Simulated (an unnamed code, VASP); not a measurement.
# TiB4: VASP beside the unnamed code

File INCAR:

```
SYSTEM = TiB4
PREC = Accurate ; ENCUT = 600
EDIFF = 1E-7 ; ISMEAR = 0
SIGMA = 0.1 ; LREAL = .False.
LASPH = .True. ; NELM = 80
ALGO = Normal ; ISIF = 3
LWAVE = .False. ; LCHARG = .False.
GGA = PE ; IVDW = 12
IBRION = 2 ; NSW = 90
EDIFFG = -0.04
```

The input KPOINTS:

```
Automatic mesh
0
Gamma
  6 6 4
  0 0 0
```

Contents of POSCAR:

```
TiB4
1.0
    3.1000000000      0.0000000000      0.0000000000
   -1.5500000000      2.6846787500      0.0000000000
    0.0000000000      0.0000000000      6.2600000000
Ti B
1 4
Direct
    0.0000000000      0.0000000000      0.0000000000
    0.3333333300      0.6666666700      0.7444089500
    0.6666666700      0.3333333300      0.7444089500
    0.3333333300      0.6666666700      0.2555910500
    0.6666666700      0.3333333300      0.2555910500
```

Input for the unnamed code:

```yaml
crystal:
  lattice:
    - [3.1, 0.0, 0.0]
    - [-1.55, 2.68467875, 0.0]
    - [0.0, 0.0, 6.26]
  atoms:
    - { symbol: Ti, position: [0.0, 0.0, 0.0] }
    - { symbol: B, position: [0.33333333, 0.66666667, 0.74440895] }
    - { symbol: B, position: [0.66666667, 0.33333333, 0.74440895] }
    - { symbol: B, position: [0.33333333, 0.66666667, 0.25559105] }
    - { symbol: B, position: [0.66666667, 0.33333333, 0.25559105] }
basis:
  ecutwfc: 420
kpoints:
  mp_grid: { grid: [6, 6, 4] }
hamiltonian:
  xc: pbe
  dispersion: d3bj
scf:
  occupations: { method: gaussian, width: 0.1 }
  lower_state_search: "off"
output:
  forces: true
  stress: true
  eigenvalues: true
relax:
  adjacent_minimum: "off"
  f_tol: 0.04
  max_steps: 70
  cell: { stress_tol: 0.4 }
```

Alike in both runs: task relaxation of cell and atoms; functional PBE; dispersion D3(BJ); k mesh 6 × 6 × 4; occupations gaussian, width 0.1 eV; no spin polarisation.

|  | VASP | unnamed code |
| --- | --- | --- |
| version | VASP 6.6.1 | unnamed code |
| potentials or method | VASP PAW PBE potentials, release 64 (Ti_sv, B), cutoff 600 eV | scalar-relativistic, plane waves, PAW |
| valence electrons in the cell | 24 | 24 |

|  | VASP | unnamed code | unnamed code less VASP |
| --- | --- | --- | --- |
| gap on the k mesh at the Fermi level, each at its own relaxed structure (eV) | none | none | - |
| relaxed volume (Å³/atom) | 7.83 | 7.84 | +0.001 |
| relaxed length of the cell vector where the two differ most in proportion (Å) | 4.985 | 4.987 | +0.0019 |

A gap of «none» marks a metal or a gap that the smearing closes.

The k mesh is coarse, so the values compare programs but aren't converged. Noted on VASP's run: the volume moved by over 15 %.

How long it took:

|  | VASP | unnamed code |
| --- | --- | --- |
| wall time | not given | 13 s |
| run on | 1 core | 1 thread |
| processor | Intel Xeon 8259CL | Intel Xeon Platinum 8488C (Sapphire Rapids) |
| launch command | `mpirun -np 1 vasp_std > vasp.out` | `dft run input.yaml --threads 1 --pin off --max-ram 2048MiB --backend cpu --events-out ev --progress --plain --runs-dir out` |

Each time is that of a single run on a host shared with other jobs, which can slow it. The unnamed code's time covers its whole relaxation, of 12 steps. The unnamed code was a development build. These times show the scale of the cost.
